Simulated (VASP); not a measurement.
# Ga4Sb3N (P3m1) in VASP: further runs

The runs below take Ga4Sb3N through single point, with r2SCAN, PBE.

Program: VASP 6.6.1. These are calculated values, not measurements. Logs are shortened: lines on timing, memory, paths and dates and some standing lists are left out, and cuts for length are marked.

### Step 1. The cell of the first run

Symmetry: P3m1, No. 156, trigonal system. The conventional cell has a = 4.097 Å, b = 4.097 Å, c = 13.436 Å, α = 90.00°, β = 90.00°, γ = 120.00°. N (site symmetry 3m) has 4 Ga at 1.92 to 2.40 Å within 2.5 Å. Sb (site symmetry 3m) has 4 Ga at 2.58 to 2.65 Å within 3.4 Å. Sb (site symmetry 3m) has 5 Ga at 2.62 to 3.47 Å within 3.5 Å. Within 3.4 Å of Sb (site symmetry 3m) lie 4 Ga at 2.57 to 2.68 Å. Within 2.5 Å of Ga (site symmetry 3m) lie 1 N at 1.92 Å. Ga (site symmetry 3m) has 4 Sb at 2.57 to 2.65 Å within 3.4 Å. Within 3.4 Å of Ga (site symmetry 3m) lie 4 Sb at 2.58 to 2.62 Å. Within 3.2 Å of Ga (site symmetry 3m) lie 3 N at 2.40 Å and 1 Sb at 2.68 Å.

### Step 2. Single point, r2SCAN

File POSCAR:

```
Ga4Sb3N
1.0
    4.0969288892      0.0000000000      0.0000000000
   -2.0484644446      3.5480444956      0.0000000000
    0.0000000000      0.0000000000     13.4364866635
N Sb Ga
1 3 4
Direct
    0.6666666667      0.3333333333     -0.0035708169
    0.6666666667      0.3333333333      0.4987015721
    0.3333333333      0.6666666667      0.7698891764
    0.3333333333      0.6666666667      0.2273396028
    0.6666666667      0.3333333333      0.8535054877
    0.6666666667      0.3333333333      0.3015580156
    0.3333333333      0.6666666667      0.5747586725
    0.3333333333      0.6666666667      0.0278182900
```

File INCAR.step1:

```
ALGO     = Normal         # electronic algorithm
EDIFF    = 1E-4           # SCF threshold, eV
ENCUT    = 520            # plane-wave cutoff, eV
GGA      = PE             # functional
ISMEAR   = -1             # smearing method
LASPH    = True           # aspherical terms in the spheres
LCHARG   = False          # write CHGCAR
LREAL    = False          # projectors in reciprocal space
LWAVE    = True           # write WAVECAR
NBANDS   = 46             # bands
NELM     = 60             # most SCF steps
PREC     = Accurate       # precision mode
SIGMA    = 0.02           # smearing width, eV
```

File INCAR.step2:

```
ALGO     = Normal         # electronic algorithm
EDIFF    = 1E-6           # SCF threshold, eV
ENCUT    = 520            # plane-wave cutoff, eV
ISIF     = 2              # what is computed and relaxed
ISMEAR   = -1             # smearing method
ISTART   = 1            
LASPH    = True           # aspherical terms in the spheres
LCHARG   = False          # write CHGCAR
LMIXTAU  = True         
LREAL    = False          # projectors in reciprocal space
LWAVE    = False          # write WAVECAR
METAGGA  = R2SCAN         # meta-GGA
NBANDS   = 46             # bands
NELM     = 60             # most SCF steps
PREC     = Accurate       # precision mode
SIGMA    = 0.02           # smearing width, eV
```

File KPOINTS:

```
k-points
0
Gamma
  6 6 2
```

Potentials or basis: VASP PAW PBE potentials, release 64 (N, Sb, Ga_d).

Command:

```sh
> cat potpaw_PBE.64/N/POTCAR potpaw_PBE.64/Sb/POTCAR potpaw_PBE.64/Ga_d/POTCAR > POTCAR
> cp INCAR.step1 INCAR
> mpirun -np 1 vasp_std > vasp.out
> cp INCAR.step2 INCAR
> mpirun -np 1 vasp_std > vasp.out
```

OUTCAR:

```text
EDIFF = 1E-6
   ENCUT = 520
   ISIF = 2
   ISMEAR = -1
   ISTART = 1
   LASPH = True
   LREAL = False
   METAGGA = R2SCAN
   NELM = 60
   PREC = Accurate

 ion  position               nearest neighbor table
   1  0.667  0.333  0.996-   5 1.92
   2  0.667  0.333  0.499-   7 2.58   7 2.58   7 2.58   6 2.65
   3  0.333  0.667  0.770-   5 2.62   5 2.62   5 2.62   7 2.62
   4  0.333  0.667  0.227-   6 2.57   6 2.57   6 2.57   8 2.68
   5  0.667  0.333  0.854-   1 1.92   3 2.62   3 2.62   3 2.62
   6  0.667  0.333  0.302-   4 2.57   4 2.57   4 2.57   2 2.65
   7  0.333  0.667  0.575-   2 2.58   2 2.58   2 2.58   3 2.62
   8  0.333  0.667  0.028-   4 2.68

  LATTYP: Found a hexagonal cell.
 ALAT       =     4.0969288892
 C/A-ratio  =     3.2796484945

  Lattice vectors:

 A1 = (   4.0969288892,   0.0000000000,   0.0000000000)
 A2 = (  -2.0484644446,   3.5480444956,   0.0000000000)
 A3 = (   0.0000000000,   0.0000000000,  13.4364866635)

Analysis of symmetry for initial positions (statically):
=====================================================================
 Subroutine PRICEL returns:
 Original cell was already a primitive cell.

 Routine SETGRP: Setting up the symmetry group for a
 hexagonal supercell.

 Subroutine GETGRP returns: Found  6 space group operations
 (whereof  6 operations were pure point group operations)
 out of a pool of 24 trial point group operations.

The static configuration has the point symmetry C_3v.

Analysis of symmetry for dynamics (positions and initial velocities):
=====================================================================
 Subroutine PRICEL returns:
 Original cell was already a primitive cell.

 Routine SETGRP: Setting up the symmetry group for a
 hexagonal supercell.

 Subroutine GETGRP returns: Found  6 space group operations
 (whereof  6 operations were pure point group operations)
 out of a pool of 24 trial point group operations.

The dynamic configuration has the point symmetry C_3v.

 Subroutine INISYM returns: Found  6 space group operations
 (whereof  6 operations are pure point group operations),
 and found     1 'primitive' translations

----------------------------------------------------------------------------------------

                                     Primitive cell

  volume of cell :     195.3139

  direct lattice vectors                    reciprocal lattice vectors
     4.096928889  0.000000000  0.000000000     0.244085271  0.140922697  0.000000000
    -2.048464445  3.548044496  0.000000000     0.000000000  0.281845394  0.000000000
     0.000000000  0.000000000 13.436486664     0.000000000  0.000000000  0.074424217

  length of vectors
     4.096928889  4.096928889 13.436486664     0.281845394  0.281845394  0.074424217

  position of ions in fractional coordinates (direct lattice)
     0.666666667  0.333333333  0.996429183
     0.666666667  0.333333333  0.498701572
     0.333333333  0.666666667  0.769889176
     0.333333333  0.666666667  0.227339603
     0.666666667  0.333333333  0.853505488
     0.666666667  0.333333333  0.301558016
     0.333333333  0.666666667  0.574758673
     0.333333333  0.666666667  0.027818290

  ion indices of the primitive-cell ions
   primitive index   ion index
                 1           1
                 2           2
                 3           3
                 4           4
                 5           5
                 6           6
                 7           7
                 8           8

----------------------------------------------------------------------------------------

 KPOINTS: k-points

Automatic generation of k-mesh.
 Grid dimensions read from file:
 generate k-points for:    6    6    2

 Generating k-lattice:

  Cartesian coordinates                     Fractional coordinates (reciprocal lattice)
     0.040680879  0.023487116  0.000000000     0.166666667 -0.000000000  0.000000000
     0.000000000  0.046974232  0.000000000     0.000000000  0.166666667  0.000000000
     0.000000000  0.000000000  0.037212109     0.000000000  0.000000000  0.500000000

  Length of vectors
     0.046974232  0.046974232  0.037212109

  Shift w.r.t. Gamma in fractional coordinates (k-lattice)
     0.000000000  0.000000000  0.000000000

 Subroutine IBZKPT returns following result:
 ===========================================

 Found     14 irreducible k-points:

 Following reciprocal coordinates:
            Coordinates               Weight
  0.000000  0.000000  0.000000      1.000000
  0.166667 -0.000000  0.000000      6.000000
  0.333333 -0.000000  0.000000      6.000000
  0.500000  0.000000  0.000000      3.000000
  0.166667  0.166667  0.000000      6.000000
  0.333333  0.166667  0.000000     12.000000
  0.333333  0.333333  0.000000      2.000000
  0.000000  0.000000  0.500000      1.000000
  0.166667 -0.000000  0.500000      6.000000
  0.333333 -0.000000  0.500000      6.000000
  0.500000  0.000000  0.500000      3.000000
[... 45 lines left out ...]
   LORBIT       =      0    0 simple, 1 ext, 2 COOP (PROOUT), +10 PAW based schemes
   METAGGA = R2SCAN    functional components
   LHFCALC =     F    Hartree Fock is set to
   AEXX    =    0.0000 exact exchange contribution
   IVDW    =     0    specifies the selected vdW correction
   LEPSILON=     F    determine dielectric tensor
   LRPA    =     F    only Hartree local field effects (RPA)
 non-spin polarized calculation
  energy-cutoff  :      520.00
  volume of cell :      195.31
 maximum number of plane-waves:      5294
   NGX = 15   NGY = 15   NGZ = 49

 number of electron      72.0000016 magnetization

 Free energy of the ion-electron system (eV)
  ---------------------------------------------------
  ext. energy  EPLUGINS =         0.00000000
  ---------------------------------------------------
  free energy    TOTEN  =      -131.41739560 eV

  energy without entropy =     -131.41404304  energy(sigma->0) =     -131.41571932

 E-fermi :   4.8783     XC(G=0): -10.0982

 val. band max:        4.8653954992   @ k =   0.0000   0.0000   0.5000
 cond. band min:       4.8809114301   @ k =   0.1667  -0.0000   0.0000
 fundamental gap:      0.0155159309
 Fermi energy:         4.8782516488

 k-point     1 :       0.0000    0.0000    0.0000
  band No.  band energies     occupation
      1     -11.2311      2.00000
      2     -10.9129      2.00000
      3     -10.9129      2.00000
      4     -10.8840      2.00000
      5     -10.8839      2.00000
      6     -10.8497      2.00000
[... 38 lines left out ...]
     45       9.1318      0.00000
     46       9.3984      0.00000

 k-point     2 :       0.1667   -0.0000    0.0000
  band No.  band energies     occupation
      1     -11.2375      2.00000
      2     -10.9402      2.00000
      3     -10.9127      2.00000
      4     -10.8963      2.00000
      5     -10.8786      2.00000
      6     -10.7892      2.00000
[... 38 lines left out ...]
     45       9.7088      0.00000
     46       9.9024      0.00000

 k-point     3 :       0.3333   -0.0000    0.0000
  band No.  band energies     occupation
      1     -11.2520      2.00000
      2     -10.9622      2.00000
      3     -10.9128      2.00000
      4     -10.9017      2.00000
      5     -10.8674      2.00000
      6     -10.7913      2.00000
[... 38 lines left out ...]
     45       9.4262      0.00000
     46      10.5879      0.00000

 k-point     4 :       0.5000    0.0000    0.0000
  band No.  band energies     occupation
      1     -11.2599      2.00000
      2     -10.9672      2.00000
      3     -10.9131      2.00000
      4     -10.9040      2.00000
      5     -10.8615      2.00000
      6     -10.8013      2.00000
[... 430 lines left out ...]
     45       9.9259      0.00000
     46      10.1268      0.00000

 k-point    13 :       0.3333    0.1667    0.5000
  band No.  band energies     occupation
      1     -11.2585      2.00000
      2     -10.9679      2.00000
      3     -10.9150      2.00000
      4     -10.9017      2.00000
      5     -10.8646      2.00000
      6     -10.7982      2.00000
[... 38 lines left out ...]
     45       9.6489      0.00000
     46       9.8905      0.00000

 k-point    14 :       0.3333    0.3333    0.5000
  band No.  band energies     occupation
      1     -11.2611      2.00000
      2     -10.9706      2.00000
      3     -10.9166      2.00000
      4     -10.9009      2.00000
      5     -10.8648      2.00000
      6     -10.7999      2.00000
[... 38 lines left out ...]
     45      10.6197      0.00000
     46      11.6816      0.00000

------------------------ aborting loop because EDIFF is reached ----------------------------------------

  FORCE on cell =-STRESS in cart. coord.  units (eV):
  Direction    XX          YY          ZZ          XY          YZ          ZX
  --------------------------------------------------------------------------------------
  -------------------------------------------------------------------------------------
  Total        0.1176015      0.1176015      0.2838191     -0.0000000      0.0000000      0.0000000
  in kB        0.9646958      0.9646958      2.3281934     -0.0000000      0.0000000      0.0000000
  external PRESSURE =       1.4191950 kB  Pullay stress =       0.0000000 kB

 VOLUME and BASIS-vectors are now :
 -----------------------------------------------------------------------------
  energy-cutoff  :      520.00
  volume of cell :      195.31
      direct lattice vectors                 reciprocal lattice vectors
     4.096928889  0.000000000  0.000000000     0.244085271  0.140922697  0.000000000
    -2.048464445  3.548044496  0.000000000     0.000000000  0.281845394  0.000000000
     0.000000000  0.000000000 13.436486664     0.000000000  0.000000000  0.074424217

 POSITION                                       TOTAL-FORCE (eV/Angst)
 -----------------------------------------------------------------------------------
      2.04846      1.18268     13.38851         0.000000     -0.000000      0.075279
      2.04846      1.18268      6.70080         0.000000     -0.000000     -0.007472
     -0.00000      2.36536     10.34461         0.000000     -0.000000     -0.006162
     -0.00000      2.36536      3.05465         0.000000     -0.000000     -0.007463
      2.04846      1.18268     11.46812        -0.000000      0.000000     -0.052258
      2.04846      1.18268      4.05188        -0.000000      0.000000     -0.000459
     -0.00000      2.36536      7.72274        -0.000000     -0.000000     -0.014846
     -0.00000      2.36536      0.37378         0.000000      0.000000      0.013380
 -----------------------------------------------------------------------------------
    total drift:                                0.000007     -0.000001      0.034056

  FREE ENERGIE OF THE ION-ELECTRON SYSTEM (eV)
  ---------------------------------------------------
  free  energy   TOTEN  =      -131.4173955973 eV

  energy  without entropy=     -131.4140430371  energy(sigma->0) =     -131.41571932
```

It took 4.8 min on 1 thread of AMD EPYC 9R45 (Zen 5), shared host; peak memory 0.35 GiB.

Results:

```yaml
Free_energy: -131.4174 eV
Pressure: 0.1 GPa
Largest_force: 0.075 eV/Å
Band_gap_on_the_k_mesh: zero (bands 36 and 37 overlap by 0.47 eV)
```

Forces on the atoms (eV/Å):
```
N    0.000  0.000  0.075
Sb   0.000  0.000 -0.007
Sb   0.000  0.000 -0.006
Sb   0.000  0.000 -0.007
Ga   0.000  0.000 -0.052
Ga   0.000  0.000  0.000
Ga   0.000  0.000 -0.015
Ga   0.000  0.000  0.013
```

Stress tensor (GPa, compression positive):
```
0.10 0.00 0.00
0.00 0.10 0.00
0.00 0.00 0.23
```

Caveat: semilocal functionals underestimate gaps, and a narrow one can read as zero; the PAW data sets were made with another functional, which shifts forces and pressure a little; spin-orbit coupling is left out, which moves the levels of the heavy elements.

### Step 3. Single point, PBE

File INCAR:

```
SYSTEM = Ga4Sb3N
ALGO = Normal ; EDIFF = 1E-6
ENCUT = 520 ; GGA = PE
ISIF = 2 ; ISMEAR = -1
LASPH = .True. ; LCHARG = .False.
LREAL = .False. ; LWAVE = .False.
NBANDS = 46 ; NELM = 80
PREC = Accurate ; SIGMA = 0.02
```

File KPOINTS:

```
k-points
0
Gamma
  12 12 2
  0 0 0
```

POSCAR is that of step 2.

Potentials or basis: VASP PAW PBE potentials, release 64 (N, Sb, Ga_d).

Command:

```sh
> cat potpaw_PBE.64/N/POTCAR potpaw_PBE.64/Sb/POTCAR potpaw_PBE.64/Ga_d/POTCAR > POTCAR
> mpirun -np 1 vasp_std > vasp.out
```

Run time: 3.7 min. Hardware: 1 thread of AMD EPYC 9R45 (Zen 5), shared host; peak memory 0.43 GiB.

It converged, with:

```
Free energy            : -31.3397 eV
Pressure               : 2.4 GPa
Largest force          : 0.242 eV/Å
Band gap on the k mesh : zero (bands 36 and 37 overlap by 0.52 eV)
```

Forces in eV/Å, atoms in the order of the input:
```
N    0.000  0.000  0.242
Sb   0.000  0.000 -0.072
Sb   0.000  0.000 -0.091
Sb   0.000  0.000 -0.038
Ga   0.000  0.000 -0.020
Ga   0.000  0.000  0.056
Ga   0.000  0.000  0.062
Ga   0.000  0.000 -0.139
```

Stress tensor (GPa, compression positive):
```
2.24 0.00 0.00
0.00 2.24 0.00
0.00 0.00 2.69
```

Levels at points of the mesh, in eV from the Fermi level:
| k point | band 33 | band 34 | band 35 | band 36 | band 37 | band 38 | band 39 | band 40 |
| --- | --- | --- | --- | --- | --- | --- | --- | --- |
| (0.00, 0.00, 0.00) | -0.51 | -0.05 | -0.05 | 0.49 | 0.49 | 1.49 | 1.76 | 2.18 |
| (0.50, 0.00, 0.00) | -2.08 | -1.95 | -1.62 | -0.87 | 0.47 | 1.07 | 1.08 | 1.78 |
| (0.00, 0.00, 0.50) | -0.44 | 0.04 | 0.04 | 0.43 | 0.43 | 1.52 | 1.77 | 2.35 |
| (0.50, 0.00, 0.50) | -2.17 | -1.77 | -1.44 | -0.99 | 0.20 | 1.06 | 1.44 | 1.52 |

Caveat: semilocal functionals underestimate gaps, and a narrow one can read as zero; spin-orbit coupling is left out, which moves the levels of the heavy elements.

### Step 4. Single point, PBE

This run uses another cell than the first one, of 25.38 Å³/atom.

File INCAR:

```
PREC     = Accurate       # precision mode
ENCUT    = 520            # plane-wave cutoff, eV
EDIFF    = 1E-6           # SCF threshold, eV
ISMEAR   = -1             # smearing method
SIGMA    = 0.02           # smearing width, eV
LREAL    = F              # projectors in reciprocal space
LASPH    = T              # aspherical terms in the spheres
NELM     = 80             # most SCF steps
ALGO     = Normal         # electronic algorithm
ISIF     = 2              # what is computed and relaxed
LWAVE    = F              # write WAVECAR
LCHARG   = F              # write CHGCAR
GGA      = PE             # functional
NBANDS   = 46             # bands
```

File KPOINTS:

```
regular mesh
0
Gamma
  12 12 2
```

File POSCAR:

```
Ga4Sb3N
1.0
    4.1490480536      0.0000000000      0.0000000000
   -2.0745240268      3.5931810160      0.0000000000
    0.0000000000      0.0000000000     13.6210969278
N Sb Ga
1 3 4
Direct
    0.6666666667      0.3333333333     -0.0035024747
    0.6666666667      0.3333333333      0.4986722662
    0.3333333333      0.6666666667      0.7698925839
    0.3333333333      0.6666666667      0.2274176071
    0.6666666667      0.3333333333      0.8543922272
    0.6666666667      0.3333333333      0.3013611899
    0.3333333333      0.6666666667      0.5748153656
    0.3333333333      0.6666666667      0.0269512348
```

Command:

```sh
> cat potpaw_PBE.64/N/POTCAR potpaw_PBE.64/Sb/POTCAR potpaw_PBE.64/Ga_d/POTCAR > POTCAR
> mpirun -np 1 vasp_std > vasp.out
```

Run time: 4.5 min. Hardware: 1 thread of AMD EPYC 9R45 (Zen 5), shared host; peak memory 0.47 GiB.

Results (log left out):

```yaml
Free_energy: -31.3987 eV
Pressure: 0.1 GPa
Largest_force: 0.008 eV/Å
Band_gap_on_the_k_mesh: zero (bands 36 and 37 overlap by 0.53 eV)
```

Forces on the atoms (eV/Å):
```
N    0.000  0.000  0.008
Sb   0.000  0.000  0.001
Sb   0.000  0.000 -0.001
Sb   0.000  0.000 -0.001
Ga   0.000  0.000 -0.003
Ga   0.000  0.000  0.000
Ga   0.000  0.000 -0.002
Ga   0.000  0.000 -0.002
```

Levels at points of the mesh, in eV from the Fermi level:
```
           k point  band 33  band 34  band 35  band 36  band 37  band 38  band 39  band 40
(0.00, 0.00, 0.00)    -0.48    -0.03    -0.03     0.48     0.48     1.31     1.59     2.07
(0.50, 0.00, 0.00)    -1.96    -1.85    -1.53    -0.81     0.47     1.05     1.06     1.74
(0.00, 0.00, 0.50)    -0.47     0.05     0.05     0.43     0.43     1.39     1.60     2.14
(0.50, 0.00, 0.50)    -2.05    -1.66    -1.36    -0.91     0.21     1.01     1.43     1.51
```

Caveat: semilocal functionals underestimate gaps, and a narrow one can read as zero; spin-orbit coupling is left out, which moves the levels of the heavy elements.

### Step 5. Overview

```csv
level,cell,k mesh,gap on the mesh (eV),pressure (GPa),largest force (eV/Å)
r2SCAN,"a = 4.097, b = 4.097, c = 13.436 Å, angles 90.0, 90.0, 120.0°, 8 atoms, atomic positions A",6 × 6 × 2,none,0.1,0.08
PBE,"a = 4.097, b = 4.097, c = 13.436 Å, angles 90.0, 90.0, 120.0°, 8 atoms, atomic positions A",12 × 12 × 2,none,2.4,0.24
PBE,"a = 4.149, b = 4.149, c = 13.621 Å, angles 90.0, 90.0, 120.0°, 8 atoms, atomic positions B",12 × 12 × 2,none,0.1,0.01
```

Alike in all rows: task single point; potentials or basis VASP PAW PBE potentials, release 64 (N, Sb, Ga_d); no spin polarisation; cutoff (eV) 520; smearing fermi-dirac 0.02 eV.

Caveats: semilocal functionals underestimate gaps, and a narrow one can read as zero; spin-orbit coupling is left out, which moves the levels of the heavy elements; the PAW data sets were made with another functional, which shifts forces and pressure a little (at least some runs).

Total energies depend on the potentials used, so only differences within one code and one set of settings carry meaning.

The gap in the log of VASP goes by the Fermi energy; the results here count the filled bands.